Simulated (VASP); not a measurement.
# Cd6Se5S (an interface model) in VASP: single point with PBEsol

Aim: the single point of Cd6Se5S (an interface model) with PBEsol.

Program: VASP 6.6.1. These are calculated values, not measurements. Logs are shortened: lines on timing, memory, paths and dates and some standing lists are left out, and cuts for length are marked.

### Step 1. The cell of the first run

The cell holds layers of an interface, 24 atoms: a = 6.711 Å, b = 4.124 Å, c = 22.781 Å, α = 90.00°, β = 90.00°, γ = 90.00°.

### Step 2. Single point, PBEsol

File INCAR:

```
  ALGO = Normal
  EDIFF = 1E-6
  ENCUT = 400
  GGA = PS
  GGA_COMPAT = False
  ISIF = 2
  ISMEAR = -1
  LASPH = True
  LCHARG = True
  LELF = True
  LREAL = False
  LVHAR = True
  LWAVE = False
  NBANDS = 126
  NELM = 120
  PREC = Accurate
  SIGMA = 0.05
```

File KPOINTS:

```
k-points
0
Gamma
  4 6 1
```

File POSCAR:

```
Cd6Se5S
1.0
    0.0000000000      0.0000000000      6.7106280000
    4.1235010000      0.0000000000      0.0000000000
    0.0000000000     22.7806560000      0.0000000000
Cd S Se
12 2 10
Direct
    0.4997950000      0.5000000000      0.0522530000
    0.4997950000      0.0000000000      0.2090110000
    0.4997950000      0.5000000000      0.3776590000
    0.4997950000      0.0000000000      0.5463080000
    0.4997950000      0.5000000000      0.7149560000
    0.4997950000      0.0000000000      0.8836040000
    0.9997950000      0.0000000000      0.1045060000
    0.9997950000      0.5000000000      0.2652270000
    0.9997950000      0.0000000000      0.4338760000
    0.9997950000      0.5000000000      0.6025240000
    0.9997950000      0.0000000000      0.7711720000
    0.9997950000      0.5000000000      0.9398210000
    0.3762050000      0.0000000000      0.1045060000
    0.8762050000      0.5000000000      0.0522530000
    0.3762050000      0.5000000000      0.2652270000
    0.3762050000      0.0000000000      0.4338760000
    0.3762050000      0.5000000000      0.6025240000
    0.3762050000      0.0000000000      0.7711720000
    0.3762050000      0.5000000000      0.9398210000
    0.8762050000      0.0000000000      0.2090110000
    0.8762050000      0.5000000000      0.3776590000
    0.8762050000      0.0000000000      0.5463080000
    0.8762050000      0.5000000000      0.7149560000
    0.8762050000      0.0000000000      0.8836040000
```

Potentials or basis: VASP PAW PBE potentials, release 64 (Cd, S, Se).

Command:

```
$ cat potpaw_PBE.64/Cd/POTCAR potpaw_PBE.64/S/POTCAR potpaw_PBE.64/Se/POTCAR > POTCAR
$ mpirun -np 1 vasp_std > vasp.out
```

OUTCAR:

```text
EDIFF = 1E-6
   ENCUT = 400
   GGA = PS
   ISIF = 2
   ISMEAR = -1
   LASPH = True
   LREAL = False
   NELM = 120
   PREC = Accurate

 ion  position               nearest neighbor table
   1  0.500  0.500  0.052-  13 2.52  13 2.52  14 2.53  19 2.69
   2  0.500  0.000  0.209-  13 2.52  20 2.53  15 2.56  15 2.56
   3  0.500  0.500  0.378-  21 2.53  16 2.56  16 2.56  15 2.69
   4  0.500  0.000  0.546-  22 2.53  17 2.56  17 2.56  16 2.69
   5  0.500  0.500  0.715-  23 2.53  18 2.56  18 2.56  17 2.69
   6  0.500  0.000  0.884-  24 2.53  19 2.56  19 2.56  18 2.69
[... 16 lines left out ...]
  23  0.876  0.500  0.715-   5 2.53  11 2.56  11 2.56  10 2.69
  24  0.876  0.000  0.884-   6 2.53  12 2.56  12 2.56  11 2.69

  LATTYP: Found a simple orthorhombic cell.
 ALAT       =     4.1235010000
 B/A-ratio  =     1.6274103001
 C/A-ratio  =     5.5245908756

  Lattice vectors:

 A1 = (  -4.1235010000,   0.0000000000,   0.0000000000)
 A2 = (   0.0000000000,   0.0000000000,   6.7106280000)
 A3 = (   0.0000000000,  22.7806560000,   0.0000000000)

Analysis of symmetry for initial positions (statically):
=====================================================================
 Subroutine PRICEL returns:
 Original cell was already a primitive cell.

 Routine SETGRP: Setting up the symmetry group for a
 simple orthorhombic supercell.

 Subroutine GETGRP returns: Found  2 space group operations
 (whereof  2 operations were pure point group operations)
 out of a pool of  8 trial point group operations.

The static configuration has the point symmetry C_1h.

Analysis of symmetry for dynamics (positions and initial velocities):
=====================================================================
 Subroutine PRICEL returns:
 Original cell was already a primitive cell.

 Routine SETGRP: Setting up the symmetry group for a
 simple orthorhombic supercell.

 Subroutine GETGRP returns: Found  2 space group operations
 (whereof  2 operations were pure point group operations)
 out of a pool of  8 trial point group operations.

The dynamic configuration has the point symmetry C_1h.

 Subroutine INISYM returns: Found  2 space group operations
 (whereof  2 operations are pure point group operations),
 and found     1 'primitive' translations

----------------------------------------------------------------------------------------

                                     Primitive cell

  volume of cell :     630.3699

  direct lattice vectors                    reciprocal lattice vectors
     0.000000000  0.000000000  6.710628000     0.000000000  0.000000000  0.149017350
     4.123501000  0.000000000  0.000000000     0.242512370  0.000000000  0.000000000
     0.000000000 22.780656000  0.000000000     0.000000000  0.043896892  0.000000000

  length of vectors
     6.710628000  4.123501000 22.780656000     0.149017350  0.242512370  0.043896892

  position of ions in fractional coordinates (direct lattice)
     0.499795000  0.500000000  0.052253000
     0.499795000  0.000000000  0.209011000
     0.499795000  0.500000000  0.377659000
     0.499795000  0.000000000  0.546308000
     0.499795000  0.500000000  0.714956000
     0.499795000  0.000000000  0.883604000
[... 16 lines left out ...]
     0.876205000  0.500000000  0.714956000
     0.876205000  0.000000000  0.883604000

  ion indices of the primitive-cell ions
   primitive index   ion index
                 1           1
                 2           2
                 3           3
                 4           4
                 5           5
                 6           6
[... 16 lines left out ...]
                23          23
                24          24

----------------------------------------------------------------------------------------

 KPOINTS: k-points

Automatic generation of k-mesh.
 Grid dimensions read from file:
 generate k-points for:    4    6    1

 Generating k-lattice:

  Cartesian coordinates                     Fractional coordinates (reciprocal lattice)
     0.000000000  0.000000000  0.037254337     0.250000000  0.000000000  0.000000000
     0.040418728  0.000000000  0.000000000     0.000000000  0.166666667  0.000000000
     0.000000000  0.043896892  0.000000000     0.000000000  0.000000000  1.000000000

  Length of vectors
     0.037254337  0.040418728  0.043896892

  Shift w.r.t. Gamma in fractional coordinates (k-lattice)
     0.000000000  0.000000000  0.000000000

 Subroutine IBZKPT returns following result:
 ===========================================

 Found     12 irreducible k-points:

 Following reciprocal coordinates:
            Coordinates               Weight
  0.000000  0.000000  0.000000      1.000000
  0.250000  0.000000  0.000000      2.000000
  0.500000  0.000000  0.000000      1.000000
  0.000000  0.166667  0.000000      2.000000
  0.250000  0.166667  0.000000      4.000000
  0.500000  0.166667  0.000000      2.000000
  0.000000  0.333333  0.000000      2.000000
  0.250000  0.333333  0.000000      4.000000
  0.500000  0.333333  0.000000      2.000000
  0.000000  0.500000  0.000000      1.000000
  0.250000  0.500000  0.000000      2.000000
  0.500000  0.500000  0.000000      1.000000
   k-points           NKPTS =     12   k-points in BZ     NKDIM =     12   number of bands    NBANDS=    126
   number of dos      NEDOS =    301   number of ions     NIONS =     24
   total plane-waves  NPLWV = 201600
   dimension x,y,z NGX =    48 NGY =   28 NGZ =  150
   dimension x,y,z NGXF=    96 NGYF=   56 NGZF=  300
   ions per type =              12   2  10
   NGX,Y,Z   is equivalent  to a cutoff of  11.89, 11.29, 10.95 a.u.
   NGXF,Y,Z  is equivalent  to a cutoff of  23.78, 22.58, 21.89 a.u.
 SYSTEM =  unknown system
   PREC   = accura    normal or accurate (medium, high low for compatibility)
   ISTART =      0    job   : 0-new  1-cont  2-samecut
   ICHARG =      2    charge: 1-file 2-atom 10-const
   ISPIN  =      1    spin polarized calculation?
   LNONCOLLINEAR =      F non collinear calculations
   LSORBIT =      F    spin-orbit coupling
   LASPH  =      T    aspherical Exc in radial PAW
   ENCUT  =  400.0 eV  29.40 Ry    5.42 a.u.  10.94  6.72 37.15*2*pi/ulx,y,z
   NELM   =    120;   NELMIN=  2; NELMDL= -5     # of ELM steps
   EDIFF  = 0.1E-05   stopping-criterion for ELM
   LREAL  =      F    real-space projection
   EDIFFG = 0.1E-04   stopping-criterion for IOM
   NSW    =      0    number of steps for IOM
   IBRION =     -1    ionic relax: 0-MD 1-quasi-New 2-CG
   NFREE  =      0    steps in history (QN), initial steepest desc. (CG)
   ISIF   =      2    stress and relaxation
   ISYM   =      2    0-nonsym 1-usesym 2-fastsym
   POTIM  = 0.5000    time-step for ionic-motion
   TEBEG  =    0.0;   TEEND  =   0.0 temperature during run
   PSTRESS=    0.0 pullay stress
   NELECT =     216.0000    total number of electrons
   NUPDOWN=      -1.0000    fix difference up-down
   EMIN   =  10.00;   EMAX   =-10.00  energy-range for DOS
   EFERMI =   0.00;   METHOD = LEGACY
   ISMEAR =    -1;   SIGMA  =   0.05  broadening in eV -4-tet -1-fermi 0-gaus
   EFERMI_NEDOS =   21; number of points for ismear=-14 and -15
   IALGO  =     38    algorithm
   IMIX   =      4    mixing-type and parameters
     AMIX     =   0.40;   BMIX     =  1.00
     AMIX_MAG =   1.60;   BMIX_MAG =  1.00
  volume/ion in A,a.u.               =      26.27       177.25
  Fermi-wavevector in a.u.,A,eV,Ry     =   1.145586  2.164843 17.855831  1.312367
  Thomas-Fermi vector in A             =   2.282273
   LORBIT       =      0    0 simple, 1 ext, 2 COOP (PROOUT), +10 PAW based schemes
   GGA     = PS    functional components
   LHFCALC =     F    Hartree Fock is set to
   AEXX    =    0.0000 exact exchange contribution
   IVDW    =     0    specifies the selected vdW correction
   LEPSILON=     F    determine dielectric tensor
   LRPA    =     F    only Hartree local field effects (RPA)
 non-spin polarized calculation
  energy-cutoff  :      400.00
  volume of cell :      630.37
 maximum number of plane-waves:     11476
 NGX is ok and might be reduce to    48

 number of electron     216.0000059 magnetization

 Free energy of the ion-electron system (eV)
  ---------------------------------------------------
  ext. energy  EPLUGINS =         0.00000000
  ---------------------------------------------------
  free energy    TOTEN  =       -74.34190068 eV

  energy without entropy =      -74.34174296  energy(sigma->0) =      -74.34182182

 E-fermi :   1.7034     XC(G=0):  -9.3558

 val. band max:        1.3916838217   @ k =   0.0000   0.0000   0.0000
 cond. band min:       2.0019558272   @ k =   0.0000   0.0000   0.0000
 fundamental gap:      0.6102720054
 Fermi energy:         1.7033897241

 k-point     1 :       0.0000    0.0000    0.0000
  band No.  band energies     occupation
      1     -11.6691      2.00000
      2     -11.6102      2.00000
      3     -11.5406      2.00000
      4     -11.4206      2.00000
      5     -11.3403      2.00000
      6     -11.1908      2.00000
[... 112 lines left out ...]
    119       4.8895      0.00000
    120       4.9089      0.00000

 k-point     2 :       0.2500    0.0000    0.0000
  band No.  band energies     occupation
      1     -11.6057      2.00000
      2     -11.5478      2.00000
      3     -11.4809      2.00000
      4     -11.3763      2.00000
      5     -11.3008      2.00000
      6     -11.2467      2.00000
[... 1226 lines left out ...]
      3     -11.1394      2.00000
      4     -11.1389      2.00000
      5     -11.1368      2.00000
      6     -11.1354      2.00000
[... 112 lines left out ...]
    119       5.1091      0.00000
    120       5.1516      0.00000
 [bands above 120 left out]

------------------------ aborting loop because EDIFF is reached ----------------------------------------

  FORCE on cell =-STRESS in cart. coord.  units (eV):
  Direction    XX          YY          ZZ          XY          YZ          ZX
  --------------------------------------------------------------------------------------
  -------------------------------------------------------------------------------------
  Total       16.8958624     -0.6645480     22.2459309      0.0000000     -0.2197363      0.0000000
  in kB       42.9433036     -1.6890460     56.5412847      0.0000000     -0.5584920      0.0000000
  external PRESSURE =      32.5985141 kB  Pullay stress =       0.0000000 kB

 VOLUME and BASIS-vectors are now :
 -----------------------------------------------------------------------------
  energy-cutoff  :      400.00
  volume of cell :      630.37
      direct lattice vectors                 reciprocal lattice vectors
     0.000000000  0.000000000  6.710628000     0.000000000  0.000000000  0.149017350
     4.123501000  0.000000000  0.000000000     0.242512370  0.000000000  0.000000000
     0.000000000 22.780656000  0.000000000     0.000000000  0.043896892  0.000000000

 POSITION                                       TOTAL-FORCE (eV/Angst)
 -----------------------------------------------------------------------------------
      2.06175      1.19036      3.35394         0.000000     -0.108066      0.063445
      0.00000      4.76141      3.35394         0.000000     -0.292546     -0.390619
      2.06175      8.60332      3.35394         0.000000     -0.439572     -0.377009
      0.00000     12.44525      3.35394         0.000000     -0.425927     -0.364079
      2.06175     16.28717      3.35394         0.000000     -0.423142     -0.362274
      0.00000     20.12908      3.35394         0.000000     -0.419687     -0.362301
[... 16 lines left out ...]
      2.06175     16.28717      5.87989         0.000000     -0.520540      0.361110
      0.00000     20.12908      5.87989         0.000000     -0.490645      0.352879
 -----------------------------------------------------------------------------------
    total drift:                               -0.000000      0.000249      0.002834

  FREE ENERGIE OF THE ION-ELECTRON SYSTEM (eV)
  ---------------------------------------------------
  free  energy   TOTEN  =       -74.3419006795 eV

  energy  without entropy=      -74.3417429610  energy(sigma->0) =      -74.34182182
```

It took 40 min on 1 thread of Intel Xeon 8259CL, shared host; peak memory 0.72 GiB.

What came out:

```yaml
Free_energy: -74.3419 eV
Pressure: 3.3 GPa
Largest_force: 0.906 eV/Å
Band_gap_on_the_k_mesh: 0.61 eV
```

Forces on the atoms (eV/Å):
```
Cd   0.000 -0.108  0.063
Cd   0.000 -0.293 -0.391
Cd   0.000 -0.440 -0.377
Cd   0.000 -0.426 -0.364
Cd   0.000 -0.423 -0.362
Cd   0.000 -0.420 -0.362
Cd   0.000 -0.677  0.179
Cd   0.000  0.469 -0.324
Cd   0.000  0.421 -0.354
Cd   0.000  0.419 -0.359
Cd   0.000  0.419 -0.359
Cd   0.000  0.764 -0.486
S    0.000 -0.131 -0.018
S    0.000 -0.623  0.135
Se   0.000  0.600  0.386
Se   0.000  0.535  0.362
Se   0.000  0.527  0.361
Se   0.000  0.525  0.361
Se   0.000  0.563  0.358
Se   0.000  0.368  0.114
Se   0.000 -0.534  0.360
Se   0.000 -0.524  0.361
Se   0.000 -0.521  0.361
Se   0.000 -0.491  0.353
```

Caveat: semilocal functionals underestimate gaps, and a narrow one can read as zero; the PAW data sets were made with another functional, which shifts forces and pressure a little.
